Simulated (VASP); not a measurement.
## AlOs: elastic constants with LDA

AlOs:

```
Al Os
1.0
     2.97300    0.00000    0.00000
     0.00000    2.97300    0.00000
     0.00000    0.00000    2.97300
Al Os
1 1
Direct
  0.00000 0.00000 0.00000
  0.50000 0.50000 0.50000
```

```json
{
 "Program": "VASP 6.6.1",
 "Task": "elastic constants",
 "Functional": "LDA",
 "Potentials or basis": "VASP PAW LDA potentials, release 64 (Al, Os)",
 "Cutoff": "600 eV",
 "k mesh": "16 × 16 × 16",
 "Occupations": "fermi-dirac, width 0.05 eV",
 "Spin": "no spin polarisation",
 "Dipole correction": "no",
 "Ions in elastic constants": "relaxed",
 "Further INCAR settings": "ALGO = Normal; EDIFF = 1e-08; NBANDS = 12; IBRION = 6; POTIM = 0.015; NSW = 1; ISIF = 3"
}
```

```json
{
 "Elastic constants C11, C12, C44": "400, 204, 170 GPa",
 "Voigt bulk modulus": "270 GPa",
 "Highest phonon frequency at Γ": "332 cm⁻¹"
}
```

Phonon frequencies in cm⁻¹ (negative: imaginary):
| q point | frequencies |
| --- | --- |
| (0.000, 0.000, 0.000) | 0 0 0 332 332 332 |

Elastic tensor in Voigt notation (GPa, in the Cartesian axes of the cell as first typed):
```
400 204 204   0   0   0
204 400 204   0   0   0
204 204 400   0   0   0
  0   0   0 170   0   0
  0   0   0   0 170   0
  0   0   0   0   0 170
```

Clamped-ion elastic tensor (GPa):
```
400 204 204   0   0   0
204 400 204   0   0   0
204 204 400   0   0   0
  0   0   0 170   0   0
  0   0   0   0 170   0
  0   0   0   0   0 170
```

Wall time 15 min on 1 thread of Intel(R) Xeon(R) Platinum 8488C (Sapphire Rapids) (shared host), peak memory 0.84 GiB.
